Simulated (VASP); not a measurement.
CdS: single point with PBE

Crystal: CdS.

```xyz
32
Lattice="8.3278 0.0000 0.0000 -4.1639 7.2121 0.0000 0.0000 0.0000 13.5350" Properties=species:S:1:pos:R:3 pbc="T T T"
Cd    2.0819    1.2020    3.3845
Cd    0.0000    2.4040    0.0007
Cd    2.0819    1.2020   10.1520
Cd    0.0000    2.4040    6.7682
Cd    0.0000    4.8080    3.3845
Cd   -2.0819    6.0101    0.0007
Cd    0.0000    4.8080   10.1520
Cd   -2.0819    6.0101    6.7682
Cd    6.2458    1.2020    3.3845
Cd    4.1639    2.4040    0.0007
Cd    6.2458    1.2020   10.1520
Cd    4.1639    2.4040    6.7682
Cd    4.1639    4.8080    3.3845
Cd    2.0819    6.0101    0.0007
Cd    4.1639    4.8080   10.1520
Cd    2.0819    6.0101    6.7682
S     2.0819    1.2020    5.9344
S     0.0000    2.4040    2.5506
S     2.0819    1.2020   12.7019
S     0.0000    2.4040    9.3181
S     0.0000    4.8080    5.9344
S    -2.0819    6.0101    2.5506
S     0.0000    4.8080   12.7019
S    -2.0819    6.0101    9.3181
S     6.2458    1.2020    5.9344
S     4.1639    2.4040    2.5506
S     6.2458    1.2020   12.7019
S     4.1639    2.4040    9.3181
S     4.1639    4.8080    5.9344
S     2.0819    6.0101    2.5506
S     4.1639    4.8080   12.7019
S     2.0819    6.0101    9.3181
```

* Program: VASP 6.6.1
* Task: single point
* Functional: PBE
* Potentials or basis: VASP PAW PBE potentials, release 64 (Cd, S)
* Cutoff: 500 eV
* k mesh: 1 × 1 × 1
* Occupations: gaussian, width 0.01 eV
* Spin: no spin polarisation

```
Pressure               : 3.3 GPa
Largest force          : 0.252 eV/Å
Band gap on the k mesh : 1.09 eV
```

Forces on the atoms (eV/Å):
```
Cd   0.000  0.000  0.252
Cd   0.000  0.000  0.252
Cd   0.000  0.000  0.252
Cd   0.000  0.000  0.252
Cd   0.000  0.000  0.252
Cd   0.000  0.000  0.252
Cd   0.000  0.000  0.252
Cd   0.000  0.000  0.252
Cd   0.000  0.000  0.252
Cd   0.000  0.000  0.252
Cd   0.000  0.000  0.252
Cd   0.000  0.000  0.252
Cd   0.000  0.000  0.252
Cd   0.000  0.000  0.252
Cd   0.000  0.000  0.252
Cd   0.000  0.000  0.252
S    0.000  0.000 -0.252
S    0.000  0.000 -0.252
S    0.000  0.000 -0.252
S    0.000  0.000 -0.252
S    0.000  0.000 -0.252
S    0.000  0.000 -0.252
S    0.000  0.000 -0.252
S    0.000  0.000 -0.252
S    0.000  0.000 -0.252
S    0.000  0.000 -0.252
S    0.000  0.000 -0.252
S    0.000  0.000 -0.252
S    0.000  0.000 -0.252
S    0.000  0.000 -0.252
S    0.000  0.000 -0.252
S    0.000  0.000 -0.252
```

Stress tensor (GPa, compression positive):
```
4.49 0.00 0.00
0.00 4.49 0.00
0.00 0.00 0.80
```

Levels at points of the mesh, in eV from the valence-band top:
```
           k point  band 140  band 141  band 142  band 143  band 144  band 145  band 146  band 147  band 148  band 149
(0.00, 0.00, 0.00)     -0.38     -0.38     -0.06      0.00      0.00      1.09      2.64      2.72      2.72      3.38
```

Wall time 120 s on 1 thread of Intel(R) Xeon(R) Processor (Emerald Rapids), on a shared host, peak memory 0.74 GiB.

Caveat: the k points lie up to 0.87 Å⁻¹ apart, too coarse for converged energies, forces and pressures. A k mesh can miss the band edges.
